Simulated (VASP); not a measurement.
A run of VASP 6.6.1 is set up as follows.

INCAR

```
PREC = Accurate
ENCUT = 520
EDIFF = 1E-6
ISMEAR = 0
SIGMA = 0.15
LREAL = F
LASPH = T
NELM = 60
ALGO = Fast
ISIF = 2
LWAVE = F
LCHARG = F
GGA = PS
NBANDS = 66
```

Contents of KPOINTS:

```
regular mesh
0
Gamma
  8 8 8
```

POSCAR

```
W
1.0
    5.0320434147      0.0000000000      0.0000000000
    0.0000000000      5.0320434147      0.0000000000
    0.0000000000      0.0000000000      5.0320434147
W
8
Direct
    0.0000000000      0.0000000000      0.0596179276
    0.5000000000      0.5000000000      0.5000000000
    0.0000000000      0.5000000000      0.2500000000
    0.0000000000      0.5000000000      0.7500000000
    0.2500000000      0.0000000000      0.5000000000
    0.7500000000      0.0000000000      0.5000000000
    0.5000000000      0.7500000000      0.0000000000
    0.5000000000      0.2500000000      0.0000000000
```

Potentials or basis: VASP PAW PBE potentials, release 64 (W_sv).

Launch:

```sh
$ cat potpaw_PBE.64/W_sv/POTCAR > POTCAR
$ mpirun -np 1 vasp_std > vasp.out
```

(1) What does it give for the largest force?

(2) Estimate the pressure.

(3) Predict the band gap on the k mesh.

Answers

(1) 5.689 eV/Å.

(2) 3.8 GPa.

(3) zero (bands 56 and 57 overlap by 0.76 eV).

Caveat: the cell differs from its parent crystal (atom 1 (W) moved +0.300 Å along Cartesian [0 0 1]); the cell stands under pressure; the PAW data sets were made with another functional, which shifts forces and pressure a little; spin-orbit coupling is left out, which moves the levels of the heavy elements.

Cost: the PBEsol single point behind this (8 atoms in its input) took 17 min of wall time on one MPI rank of virtual AMD Turin. The host was shared with other jobs.
